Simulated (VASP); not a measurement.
# Bi (Fm-3m) in VASP: single point with PBE

Aim: the single point of Bi with PBE.

Program: VASP 6.6.1. These are calculated values, not measurements. Logs are shortened: lines on timing, memory, paths and dates and some standing lists are left out, and cuts for length are marked.

## 1. The cell of the first run

Symmetry: Fm-3m, No. 225, cubic system. Conventional cell: a = 4.859 Å, b = 4.859 Å, c = 4.859 Å, α = 90.00°, β = 90.00°, γ = 90.00°. Within 4.5 Å of Bi (site symmetry m-3m) lie 12 Bi at 3.44 Å.

This isn't the form of Bi at room conditions, which is rhombohedral.

## 2. Single point, PBE (28.67 Å³/atom)

INCAR

```
ALGO = Normal
EDIFF = 1E-6
ENCUT = 500
GGA = PE
GGA_COMPAT = False
ISIF = 2
ISMEAR = -1
LASPH = True
LCHARG = False
LREAL = False
LWAVE = False
NBANDS = 14
NELM = 120
PREC = Accurate
SIGMA = 0.05
```

KPOINTS

```
k-points
0
Gamma
  14 14 14
```

POSCAR

```
Bi
1.0
    0.0000000000      2.4293400272      2.4293400272
    2.4293400272      0.0000000000      2.4293400272
    2.4293400272      2.4293400272      0.0000000000
Bi
1
Direct
    0.0000000000      0.0000000000      0.0000000000
```

Potentials or basis: VASP PAW PBE potentials, release 64 (Bi_d).

Started as:

```bash
$ cat potpaw_PBE.64/Bi_d/POTCAR > POTCAR
$ mpirun -np 1 vasp_std > vasp.out
```

OUTCAR:

```text
EDIFF = 1E-6
   ENCUT = 500
   GGA = PE
   ISIF = 2
   ISMEAR = -1
   LASPH = True
   LREAL = False
   NELM = 120
   PREC = Accurate

 ion  position               nearest neighbor table
   1  0.000  0.000  0.000-

  LATTYP: Found a face centered cubic cell.
 ALAT       =     4.8586800544

  Lattice vectors:

 A1 = (   0.0000000000,   2.4293400272,   2.4293400272)
 A2 = (   2.4293400272,   0.0000000000,   2.4293400272)
 A3 = (   2.4293400272,   2.4293400272,   0.0000000000)

Analysis of symmetry for initial positions (statically):
=====================================================================
 Subroutine PRICEL returns:
 Original cell was already a primitive cell.

 Routine SETGRP: Setting up the symmetry group for a
 face centered cubic supercell.

 Subroutine GETGRP returns: Found 48 space group operations
 (whereof 48 operations were pure point group operations)
 out of a pool of 48 trial point group operations.

The static configuration has the point symmetry O_h .

Analysis of symmetry for dynamics (positions and initial velocities):
=====================================================================
 Subroutine PRICEL returns:
 Original cell was already a primitive cell.

 Routine SETGRP: Setting up the symmetry group for a
 face centered cubic supercell.

 Subroutine GETGRP returns: Found 48 space group operations
 (whereof 48 operations were pure point group operations)
 out of a pool of 48 trial point group operations.

The dynamic configuration has the point symmetry O_h .

 Subroutine INISYM returns: Found 48 space group operations
 (whereof 48 operations are pure point group operations),
 and found     1 'primitive' translations

----------------------------------------------------------------------------------------

                                     Primitive cell

  volume of cell :      28.6744

  direct lattice vectors                    reciprocal lattice vectors
     0.000000000  2.429340027  2.429340027    -0.205817216  0.205817216  0.205817216
     2.429340027  0.000000000  2.429340027     0.205817216 -0.205817216  0.205817216
     2.429340027  2.429340027  0.000000000     0.205817216  0.205817216 -0.205817216

  length of vectors
     3.435605614  3.435605614  3.435605614     0.356485874  0.356485874  0.356485874

  position of ions in fractional coordinates (direct lattice)
     0.000000000  0.000000000  0.000000000

  ion indices of the primitive-cell ions
   primitive index   ion index
                 1           1

----------------------------------------------------------------------------------------

 KPOINTS: k-points

Automatic generation of k-mesh.
 Grid dimensions read from file:
 generate k-points for:   14   14   14

 Generating k-lattice:

  Cartesian coordinates                     Fractional coordinates (reciprocal lattice)
    -0.014701230  0.014701230  0.014701230     0.071428571  0.000000000  0.000000000
     0.014701230 -0.014701230  0.014701230     0.000000000  0.071428571  0.000000000
     0.014701230  0.014701230 -0.014701230     0.000000000  0.000000000  0.071428571

  Length of vectors
     0.025463277  0.025463277  0.025463277

  Shift w.r.t. Gamma in fractional coordinates (k-lattice)
     0.000000000  0.000000000  0.000000000

 Subroutine IBZKPT returns following result:
 ===========================================

 Found    104 irreducible k-points:

 Following reciprocal coordinates:
            Coordinates               Weight
  0.000000  0.000000  0.000000      1.000000
  0.071429  0.000000  0.000000      8.000000
  0.142857  0.000000  0.000000      8.000000
  0.214286  0.000000  0.000000      8.000000
  0.285714  0.000000  0.000000      8.000000
  0.357143  0.000000  0.000000      8.000000
[... 16 lines left out ...]
  0.214286  0.142857  0.000000     24.000000
  0.285714  0.142857  0.000000     24.000000
 [... further k-points ...]
   k-points           NKPTS =    104   k-points in BZ     NKDIM =    104   number of bands    NBANDS=     14
   number of dos      NEDOS =    301   number of ions     NIONS =      1
   total plane-waves  NPLWV =  21952
   dimension x,y,z NGX =    28 NGY =   28 NGZ =   28
   dimension x,y,z NGXF=    56 NGYF=   56 NGZF=   56
   ions per type =               1
   NGX,Y,Z   is equivalent  to a cutoff of  13.55, 13.55, 13.55 a.u.
   NGXF,Y,Z  is equivalent  to a cutoff of  27.10, 27.10, 27.10 a.u.
 SYSTEM =  unknown system
   PREC   = accura    normal or accurate (medium, high low for compatibility)
   ISTART =      0    job   : 0-new  1-cont  2-samecut
   ICHARG =      2    charge: 1-file 2-atom 10-const
   ISPIN  =      1    spin polarized calculation?
   LNONCOLLINEAR =      F non collinear calculations
   LSORBIT =      F    spin-orbit coupling
   LASPH  =      T    aspherical Exc in radial PAW
   ENCUT  =  500.0 eV  36.75 Ry    6.06 a.u.   6.26  6.26  6.26*2*pi/ulx,y,z
   NELM   =    120;   NELMIN=  2; NELMDL= -5     # of ELM steps
   EDIFF  = 0.1E-05   stopping-criterion for ELM
   LREAL  =      F    real-space projection
   EDIFFG = 0.1E-04   stopping-criterion for IOM
   NSW    =      0    number of steps for IOM
   IBRION =     -1    ionic relax: 0-MD 1-quasi-New 2-CG
   NFREE  =      0    steps in history (QN), initial steepest desc. (CG)
   ISIF   =      2    stress and relaxation
   ISYM   =      2    0-nonsym 1-usesym 2-fastsym
   POTIM  = 0.5000    time-step for ionic-motion
   TEBEG  =    0.0;   TEEND  =   0.0 temperature during run
   PSTRESS=    0.0 pullay stress
   NELECT =      15.0000    total number of electrons
   NUPDOWN=      -1.0000    fix difference up-down
   EMIN   =  10.00;   EMAX   =-10.00  energy-range for DOS
   EFERMI =   0.00;   METHOD = LEGACY
   ISMEAR =    -1;   SIGMA  =   0.05  broadening in eV -4-tet -1-fermi 0-gaus
   EFERMI_NEDOS =   21; number of points for ismear=-14 and -15
   IALGO  =     38    algorithm
   IMIX   =      4    mixing-type and parameters
     AMIX     =   0.40;   BMIX     =  1.00
     AMIX_MAG =   1.60;   BMIX_MAG =  1.00
  volume/ion in A,a.u.               =      28.67       193.50
  Fermi-wavevector in a.u.,A,eV,Ry     =   1.319088  2.492714 23.674027  1.739992
  Thomas-Fermi vector in A             =   2.449011
   LORBIT       =      0    0 simple, 1 ext, 2 COOP (PROOUT), +10 PAW based schemes
   GGA     = PE    functional components
   LHFCALC =     F    Hartree Fock is set to
   AEXX    =    0.0000 exact exchange contribution
   IVDW    =     0    specifies the selected vdW correction
   LEPSILON=     F    determine dielectric tensor
   LRPA    =     F    only Hartree local field effects (RPA)
 non-spin polarized calculation
  energy-cutoff  :      500.00
  volume of cell :       28.67
 maximum number of plane-waves:       748
 NGX is ok and might be reduce to    28

 number of electron      14.9999998 magnetization

 Free energy of the ion-electron system (eV)
  ---------------------------------------------------
  ext. energy  EPLUGINS =         0.00000000
  ---------------------------------------------------
  free energy    TOTEN  =        -3.63887318 eV

  energy without entropy =       -3.63145694  energy(sigma->0) =       -3.63516506

 E-fermi :   9.1208     XC(G=0): -10.6921

 val. band max:        9.0737234126   @ k =  -0.3571   0.2143   0.0714
 cond. band min:       9.1816181264   @ k =  -0.4286   0.4286   0.0714
 fundamental gap:      0.1078947137
 Fermi energy:         9.1207691308

 k-point     1 :       0.0000    0.0000    0.0000
  band No.  band energies     occupation
      1     -14.1002      2.00000
      2     -14.1002      2.00000
      3     -14.1002      2.00000
      4     -14.0062      2.00000
      5     -14.0062      2.00000
      6      -5.1413      2.00000
      7      14.5813      0.00000
      8      14.5813      0.00000
      9      14.5813      0.00000
     10      18.0628      0.00000
     11      18.9006      0.00000
     12      20.3138      0.00000
     13      20.3138      0.00000
     14      20.3138      0.00000

 k-point     2 :       0.0714    0.0000    0.0000
  band No.  band energies     occupation
      1     -14.0995      2.00000
      2     -14.0950      2.00000
      3     -14.0950      2.00000
      4     -14.0063      2.00000
      5     -14.0063      2.00000
      6      -5.0441      2.00000
      7      13.4276      0.00000
      8      14.4607      0.00000
      9      14.4607      0.00000
     10      17.7150      0.00000
     11      19.5102      0.00000
     12      20.5253      0.00000
     13      20.5253      0.00000
     14      21.5303      0.00000

 k-point     3 :       0.1429    0.0000    0.0000
  band No.  band energies     occupation
      1     -14.0980      2.00000
      2     -14.0832      2.00000
      3     -14.0832      2.00000
      4     -14.0037      2.00000
      5     -14.0037      2.00000
      6      -4.7538      2.00000
      7      11.2777      0.00000
      8      14.1527      0.00000
      9      14.1527      0.00000
     10      17.2767      0.00000
     11      20.5757      0.00000
     12      20.9830      0.00000
     13      20.9830      0.00000
     14      21.2343      0.00000

 k-point     4 :       0.2143    0.0000    0.0000
  band No.  band energies     occupation
      1     -14.0965      2.00000
      2     -14.0754      2.00000
      3     -14.0754      2.00000
      4     -13.9908      2.00000
      5     -13.9908      2.00000
      6      -4.2774      2.00000
      7       9.0480      1.62141
      8      13.7626      0.00000
      9      13.7626      0.00000
     10      16.9674      0.00000
     11      20.1567      0.00000
     12      20.6361      0.00000
     13      20.6361      0.00000
     14      21.8756      0.00000

 k-point     5 :       0.2857    0.0000    0.0000
  band No.  band energies     occupation
      1     -14.0957      2.00000
      2     -14.0770      2.00000
      3     -14.0770      2.00000
      4     -13.9658      2.00000
      5     -13.9658      2.00000
      6      -3.6350      2.00000
      7       6.9698      2.00000
      8      13.3803      0.00000
      9      13.3803      0.00000
     10      16.8041      0.00000
     11      19.2089      0.00000
[... 276 lines left out ...]
 k-point    22 :       0.1429    0.1429    0.0000
  band No.  band energies     occupation
      1     -14.1195      2.00000
      2     -14.0612      2.00000
      3     -14.0612      2.00000
      4     -14.0266      2.00000
      5     -13.9899      2.00000
      6      -4.6243      2.00000
      7      12.0603      0.00000
      8      12.9673      0.00000
      9      12.9673      0.00000
     10      16.5944      0.00000
     11      18.6350      0.00000
     12      22.2939      0.00000
     13      22.5783      0.00000
     14      22.5800      0.00000

 k-point    23 :       0.2143    0.1429    0.0000
  band No.  band energies     occupation
      1     -14.1246      2.00000
      2     -14.0498      2.00000
      3     -14.0451      2.00000
      4     -14.0281      2.00000
      5     -13.9784      2.00000
      6      -4.2735      2.00000
      7      10.4183      0.00000
      8      12.4273      0.00000
      9      12.6704      0.00000
     10      16.5586      0.00000
     11      17.7468      0.00000
     12      21.9339      0.00000
     13      23.1321      0.00000
     14      23.1876      0.00000

 k-point    24 :       0.2857    0.1429    0.0000
  band No.  band energies     occupation
      1     -14.1226      2.00000
      2     -14.0573      2.00000
      3     -14.0399      2.00000
      4     -14.0081      2.00000
      5     -13.9565      2.00000
      6      -3.7446      2.00000
      7       8.4288      2.00000
      8      12.0184      0.00000
      9      12.1839      0.00000
     10      16.4490      0.00000
     11      17.9867      0.00000
     12      21.4440      0.00000
     13      22.4760      0.00000
     14      22.6400      0.00000

 [... further k-points ...]

------------------------ aborting loop because EDIFF is reached ----------------------------------------

  FORCE on cell =-STRESS in cart. coord.  units (eV):
  Direction    XX          YY          ZZ          XY          YZ          ZX
  --------------------------------------------------------------------------------------
  -------------------------------------------------------------------------------------
  Total        1.2214177      1.2214177      1.2214177     -0.0000000      0.0000000     -0.0000000
  in kB       68.2464225     68.2464225     68.2464225     -0.0000000      0.0000000     -0.0000000
  external PRESSURE =      68.2464225 kB  Pullay stress =       0.0000000 kB

 VOLUME and BASIS-vectors are now :
 -----------------------------------------------------------------------------
  energy-cutoff  :      500.00
  volume of cell :       28.67
      direct lattice vectors                 reciprocal lattice vectors
     0.000000000  2.429340027  2.429340027    -0.205817216  0.205817216  0.205817216
     2.429340027  0.000000000  2.429340027     0.205817216 -0.205817216  0.205817216
     2.429340027  2.429340027  0.000000000     0.205817216  0.205817216 -0.205817216

 POSITION                                       TOTAL-FORCE (eV/Angst)
 -----------------------------------------------------------------------------------
      0.00000      0.00000      0.00000        -0.000000      0.000000     -0.000000
 -----------------------------------------------------------------------------------
    total drift:                               -0.000000     -0.000000     -0.000000

  FREE ENERGIE OF THE ION-ELECTRON SYSTEM (eV)
  ---------------------------------------------------
  free  energy   TOTEN  =        -3.6388731835 eV

  energy  without entropy=       -3.6314569435  energy(sigma->0) =       -3.63516506
```

It took 49 s on 1 thread of Intel Xeon (Emerald Rapids), shared host; peak memory 0.17 GiB.

Results:

```
Free energy            : -3.6389 eV
Pressure               : 6.8 GPa
Band gap on the k mesh : zero (an odd number of electrons rules out a gap without spin polarisation)
```

Levels at points of the mesh, in eV from the Fermi level:
| k point | band 5 | band 6 | band 7 | band 8 | band 9 | band 10 |
| --- | --- | --- | --- | --- | --- | --- |
| (0.00, 0.00, 0.00) | -23.13 | -14.26 | 5.46 | 5.46 | 5.46 | 8.94 |
| (0.50, 0.00, 0.00) | -23.03 | -10.95 | -5.86 | 3.67 | 3.67 | 7.86 |
| (0.50, 0.50, 0.00) | -23.01 | -9.65 | -4.97 | 0.30 | 0.30 | 4.06 |

Caveat: the cell stands under pressure; spin-orbit coupling is left out, which moves the levels of the heavy elements.

The gap in the log of VASP goes by the Fermi energy; the results here count the filled bands.